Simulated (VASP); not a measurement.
# Sn in VASP: single point with PBE

Aim: the single point of Sn with PBE.

Program: VASP 6.6.1. These are calculated values, not measurements. Logs are shortened: lines on timing, memory, paths and dates and some standing lists are left out, and cuts for length are marked.

## (1) The cell of the first run

The cell holds a sublattice, 3 atoms: a = 3.132 Å, b = 3.234 Å, c = 11.622 Å, α = 90.00°, β = 90.00°, γ = 90.00°.

## (2) Single point, PBE

INCAR

```
SYSTEM = Sn
  ALGO = Normal
  EDIFF = 1E-6
  ENCUT = 400
  GGA = PE
  GGA_COMPAT = .FALSE.
  ISIF = 2
  ISMEAR = 0
  LASPH = .TRUE.
  LCHARG = .TRUE.
  LELF = .TRUE.
  LREAL = .FALSE.
  LVHAR = .TRUE.
  LWAVE = .FALSE.
  NBANDS = 28
  NELM = 120
  PREC = Accurate
  SIGMA = 0.1
```

KPOINTS

```
k-points
0
G
  12 10 4
  0 0 0
```

POSCAR

```
Sn
1.0
    3.1321000000      0.0000000000      0.0000000000
    0.0000000000      3.2344192323      0.0000000000
    0.0000000000      0.0000000000     11.6216409558
Sn
3
Direct
    0.0000000000      0.5000000000      0.2560430000
    0.0000000000      0.0000000000      0.5000000000
    0.0000000000      0.5000000000      0.7439570000
```

Potentials or basis: VASP PAW PBE potentials, release 64 (Sn_d).

Started as:

```bash
cat potpaw_PBE.64/Sn_d/POTCAR > POTCAR
mpirun -np 1 vasp_std > vasp.out
```

OUTCAR:

```text
SYSTEM = Sn
   EDIFF = 1E-6
   ENCUT = 400
   GGA = PE
   ISIF = 2
   ISMEAR = 0
   LASPH = .TRUE.
   LREAL = .FALSE.
   NELM = 120
   PREC = Accurate

 ion  position               nearest neighbor table
   1  0.000  0.500  0.256-   2 3.26   2 3.26
   2  0.000  0.000  0.500-   1 3.26   3 3.26   1 3.26   3 3.26
   3  0.000  0.500  0.744-   2 3.26   2 3.26

  LATTYP: Found a simple orthorhombic cell.
 ALAT       =     3.1321000000
 B/A-ratio  =     1.0326679328
 C/A-ratio  =     3.7104948615

  Lattice vectors:

 A1 = (   3.1321000000,   0.0000000000,   0.0000000000)
 A2 = (   0.0000000000,   3.2344192323,   0.0000000000)
 A3 = (   0.0000000000,   0.0000000000,  11.6216409558)

Analysis of symmetry for initial positions (statically):
=====================================================================
 Subroutine PRICEL returns:
 Original cell was already a primitive cell.

 Routine SETGRP: Setting up the symmetry group for a
 simple orthorhombic supercell.

 Subroutine GETGRP returns: Found  8 space group operations
 (whereof  8 operations were pure point group operations)
 out of a pool of  8 trial point group operations.

The static configuration has the point symmetry D_2h.

Analysis of symmetry for dynamics (positions and initial velocities):
=====================================================================
 Subroutine PRICEL returns:
 Original cell was already a primitive cell.

 Routine SETGRP: Setting up the symmetry group for a
 simple orthorhombic supercell.

 Subroutine GETGRP returns: Found  8 space group operations
 (whereof  8 operations were pure point group operations)
 out of a pool of  8 trial point group operations.

The dynamic configuration has the point symmetry D_2h.

 Subroutine INISYM returns: Found  8 space group operations
 (whereof  8 operations are pure point group operations),
 and found     1 'primitive' translations

----------------------------------------------------------------------------------------

                                     Primitive cell

  volume of cell :     117.7333

  direct lattice vectors                    reciprocal lattice vectors
     3.132100000  0.000000000  0.000000000     0.319274608  0.000000000  0.000000000
     0.000000000  3.234419232  0.000000000     0.000000000  0.309174516  0.000000000
     0.000000000  0.000000000 11.621640956     0.000000000  0.000000000  0.086046368

  length of vectors
     3.132100000  3.234419232 11.621640956     0.319274608  0.309174516  0.086046368

  position of ions in fractional coordinates (direct lattice)
     0.000000000  0.500000000  0.256043000
     0.000000000  0.000000000  0.500000000
     0.000000000  0.500000000  0.743957000

  ion indices of the primitive-cell ions
   primitive index   ion index
                 1           1
                 2           2
                 3           3

----------------------------------------------------------------------------------------

 KPOINTS: k-points

Automatic generation of k-mesh.
 Grid dimensions read from file:
 generate k-points for:   12   10    4

 Generating k-lattice:

  Cartesian coordinates                     Fractional coordinates (reciprocal lattice)
     0.026606217  0.000000000  0.000000000     0.083333333  0.000000000  0.000000000
     0.000000000  0.030917452  0.000000000     0.000000000  0.100000000  0.000000000
     0.000000000  0.000000000  0.021511592     0.000000000  0.000000000  0.250000000

  Length of vectors
     0.026606217  0.030917452  0.021511592

  Shift w.r.t. Gamma in fractional coordinates (k-lattice)
     0.000000000  0.000000000  0.000000000

 Subroutine IBZKPT returns following result:
 ===========================================

 Found    126 irreducible k-points:

 Following reciprocal coordinates:
            Coordinates               Weight
  0.000000  0.000000  0.000000      1.000000
  0.083333  0.000000  0.000000      2.000000
  0.166667  0.000000  0.000000      2.000000
  0.250000  0.000000  0.000000      2.000000
  0.333333  0.000000  0.000000      2.000000
  0.416667  0.000000  0.000000      2.000000
[... 16 lines left out ...]
  0.083333  0.300000  0.000000      4.000000
  0.166667  0.300000  0.000000      4.000000
 [... further k-points ...]
   k-points           NKPTS =    126   k-points in BZ     NKDIM =    126   number of bands    NBANDS=     28
   number of dos      NEDOS =    301   number of ions     NIONS =      3
   total plane-waves  NPLWV =  38400
   dimension x,y,z NGX =    20 NGY =   24 NGZ =   80
   dimension x,y,z NGXF=    40 NGYF=   48 NGZF=  160
   ions per type =               3
   NGX,Y,Z   is equivalent  to a cutoff of  10.62, 12.34, 11.44 a.u.
   NGXF,Y,Z  is equivalent  to a cutoff of  21.23, 24.67, 22.89 a.u.
 SYSTEM =  Sn
   PREC   = accura    normal or accurate (medium, high low for compatibility)
   ISTART =      0    job   : 0-new  1-cont  2-samecut
   ICHARG =      2    charge: 1-file 2-atom 10-const
   ISPIN  =      1    spin polarized calculation?
   LNONCOLLINEAR =      F non collinear calculations
   LSORBIT =      F    spin-orbit coupling
   LASPH  =      T    aspherical Exc in radial PAW
   ENCUT  =  400.0 eV  29.40 Ry    5.42 a.u.   5.11  5.27 18.95*2*pi/ulx,y,z
   NELM   =    120;   NELMIN=  2; NELMDL= -5     # of ELM steps
   EDIFF  = 0.1E-05   stopping-criterion for ELM
   LREAL  =      F    real-space projection
   EDIFFG = 0.1E-04   stopping-criterion for IOM
   NSW    =      0    number of steps for IOM
   IBRION =     -1    ionic relax: 0-MD 1-quasi-New 2-CG
   NFREE  =      0    steps in history (QN), initial steepest desc. (CG)
   ISIF   =      2    stress and relaxation
   ISYM   =      2    0-nonsym 1-usesym 2-fastsym
   POTIM  = 0.5000    time-step for ionic-motion
   TEBEG  =    0.0;   TEEND  =   0.0 temperature during run
   PSTRESS=    0.0 pullay stress
   NELECT =      42.0000    total number of electrons
   NUPDOWN=      -1.0000    fix difference up-down
   EMIN   =  10.00;   EMAX   =-10.00  energy-range for DOS
   EFERMI =   0.00;   METHOD = LEGACY
   ISMEAR =     0;   SIGMA  =   0.10  broadening in eV -4-tet -1-fermi 0-gaus
   EFERMI_NEDOS =   21; number of points for ismear=-14 and -15
   IALGO  =     38    algorithm
   IMIX   =      4    mixing-type and parameters
     AMIX     =   0.40;   BMIX     =  1.00
     AMIX_MAG =   1.60;   BMIX_MAG =  1.00
  volume/ion in A,a.u.               =      39.24       264.83
  Fermi-wavevector in a.u.,A,eV,Ry     =   1.161069  2.194103 18.341767  1.348082
  Thomas-Fermi vector in A             =   2.297645
   LORBIT       =      0    0 simple, 1 ext, 2 COOP (PROOUT), +10 PAW based schemes
   GGA     = PE    functional components
   LHFCALC =     F    Hartree Fock is set to
   AEXX    =    0.0000 exact exchange contribution
   IVDW    =     0    specifies the selected vdW correction
   LEPSILON=     F    determine dielectric tensor
   LRPA    =     F    only Hartree local field effects (RPA)
 non-spin polarized calculation
 Gauss-broadening in eV      SIGMA  =   0.10
  energy-cutoff  :      400.00
  volume of cell :      117.73
 maximum number of plane-waves:      2166
   NGX = 11   NGY = 11   NGZ = 37

 number of electron      42.0000012 magnetization

 Free energy of the ion-electron system (eV)
  ---------------------------------------------------
  ext. energy  EPLUGINS =         0.00000000
  ---------------------------------------------------
  free energy    TOTEN  =       -10.96809575 eV

  energy without entropy =      -10.96178075  energy(sigma->0) =      -10.96493825

 E-fermi :   4.2636     XC(G=0):  -8.1836

 val. band max:        4.2391590844   @ k =   0.1667   0.2000   0.2500
 cond. band min:       4.2649122808   @ k =   0.1667   0.1000   0.2500
 fundamental gap:      0.0257531964
 Fermi energy:         4.2635704071

 k-point     1 :       0.0000    0.0000    0.0000
  band No.  band energies     occupation
      1     -17.2925      2.00000
      2     -17.2801      2.00000
      3     -17.2783      2.00000
      4     -17.2037      2.00000
      5     -17.1965      2.00000
      6     -17.1442      2.00000
[... 20 lines left out ...]
     27      10.8088      0.00000
     28      11.7373      0.00000

 k-point     2 :       0.0833    0.0000    0.0000
  band No.  band energies     occupation
      1     -17.2759      2.00000
      2     -17.2695      2.00000
      3     -17.2660      2.00000
      4     -17.1992      2.00000
      5     -17.1940      2.00000
      6     -17.1436      2.00000
[... 20 lines left out ...]
     27      10.4725      0.00000
     28      10.9235      0.00000

 k-point     3 :       0.1667    0.0000    0.0000
  band No.  band energies     occupation
      1     -17.2529      2.00000
      2     -17.2375      2.00000
      3     -17.2295      2.00000
      4     -17.1867      2.00000
      5     -17.1768      2.00000
      6     -17.1417      2.00000
[... 20 lines left out ...]
     27       9.9032      0.00000
     28      11.2578      0.00000

 k-point     4 :       0.2500    0.0000    0.0000
  band No.  band energies     occupation
      1     -17.2379      2.00000
      2     -17.2212      2.00000
      3     -17.1885      2.00000
      4     -17.1572      2.00000
      5     -17.1393      2.00000
      6     -17.1257      2.00000
[... 578 lines left out ...]
     27      10.8322      0.00000
     28      11.6267      0.00000

 k-point    23 :       0.0833    0.3000    0.0000
  band No.  band energies     occupation
      1     -17.2423      2.00000
      2     -17.2407      2.00000
      3     -17.1952      2.00000
      4     -17.1660      2.00000
      5     -17.1488      2.00000
      6     -17.1235      2.00000
[... 20 lines left out ...]
     27      10.3252      0.00000
     28      10.9449      0.00000

 k-point    24 :       0.1667    0.3000    0.0000
  band No.  band energies     occupation
      1     -17.2140      2.00000
      2     -17.2057      2.00000
      3     -17.1670      2.00000
      4     -17.1513      2.00000
      5     -17.1196      2.00000
      6     -17.1131      2.00000
[... 20 lines left out ...]
     27       9.4350      0.00000
     28      10.2744      0.00000

 [... further k-points ...]

------------------------ aborting loop because EDIFF is reached ----------------------------------------

  FORCE on cell =-STRESS in cart. coord.  units (eV):
  Direction    XX          YY          ZZ          XY          YZ          ZX
  --------------------------------------------------------------------------------------
  -------------------------------------------------------------------------------------
  Total       -1.5204155     -1.5662662     -0.7529635      0.0000000      0.0000000      0.0000000
  in kB      -20.6906193    -21.3145800    -10.2467264      0.0000000      0.0000000      0.0000000
  external PRESSURE =     -17.4173086 kB  Pullay stress =       0.0000000 kB

 VOLUME and BASIS-vectors are now :
 -----------------------------------------------------------------------------
  energy-cutoff  :      400.00
  volume of cell :      117.73
      direct lattice vectors                 reciprocal lattice vectors
     3.132100000  0.000000000  0.000000000     0.319274608  0.000000000  0.000000000
     0.000000000  3.234419232  0.000000000     0.000000000  0.309174516  0.000000000
     0.000000000  0.000000000 11.621640956     0.000000000  0.000000000  0.086046368

 POSITION                                       TOTAL-FORCE (eV/Angst)
 -----------------------------------------------------------------------------------
      0.00000      1.61721      2.97564         0.000000      0.000000      0.098938
      0.00000      0.00000      5.81082         0.000000      0.000000      0.000000
      0.00000      1.61721      8.64600        -0.000000     -0.000000     -0.098938
 -----------------------------------------------------------------------------------
    total drift:                               -0.000000      0.000000     -0.000000

  FREE ENERGIE OF THE ION-ELECTRON SYSTEM (eV)
  ---------------------------------------------------
  free  energy   TOTEN  =       -10.9680957532 eV

  energy  without entropy=      -10.9617807481  energy(sigma->0) =      -10.96493825
```

Wall time 4.8 min (1 thread of Intel Xeon 8259CL, shared host); peak memory 0.33 GiB.

Results:

```yaml
Free_energy: -10.9681 eV
Pressure: -1.7 GPa
Largest_force: 0.099 eV/Å
Band_gap_on_the_k_mesh: zero (bands 21 and 22 overlap by 4.65 eV)
```

Forces in eV/Å, atoms in the order of the input:
```
Sn   0.000  0.000  0.099
Sn   0.000  0.000  0.000
Sn   0.000  0.000 -0.099
```

Levels at points of the mesh, in eV from the Fermi level:
| k point | band 17 | band 18 | band 19 | band 20 | band 21 | band 22 | band 23 | band 24 | band 25 | band 26 |
| --- | --- | --- | --- | --- | --- | --- | --- | --- | --- | --- |
| (0.00, 0.00, 0.00) | -9.21 | -7.64 | -3.14 | -0.71 | 3.35 | 4.07 | 4.50 | 5.12 | 5.21 | 6.18 |
| (0.50, 0.00, 0.00) | -6.44 | -4.73 | -4.20 | -3.22 | -2.02 | -0.80 | 1.99 | 3.94 | 5.00 | 6.09 |
| (0.00, 0.50, 0.00) | -6.85 | -6.52 | -3.79 | -3.32 | -2.59 | 0.24 | 1.22 | 1.94 | 4.80 | 7.63 |
| (0.50, 0.50, 0.00) | -3.98 | -3.47 | -1.58 | -1.37 | -1.29 | -1.19 | -0.88 | -0.16 | 2.61 | 3.57 |
| (0.00, 0.00, 0.50) | -9.22 | -7.63 | -3.26 | -0.26 | 2.10 | 4.07 | 5.12 | 5.20 | 6.17 | 6.28 |
| (0.50, 0.00, 0.50) | -6.45 | -4.71 | -4.19 | -3.24 | -2.00 | -0.89 | 2.31 | 3.62 | 5.19 | 6.11 |
| (0.00, 0.50, 0.50) | -6.84 | -6.53 | -3.80 | -3.29 | -2.57 | 0.08 | 1.13 | 2.25 | 5.82 | 5.94 |
| (0.50, 0.50, 0.50) | -3.98 | -3.48 | -1.58 | -1.37 | -1.28 | -1.21 | -0.86 | -0.15 | 2.48 | 3.53 |

Caveat: spin-orbit coupling is left out, which moves the levels of the heavy elements.
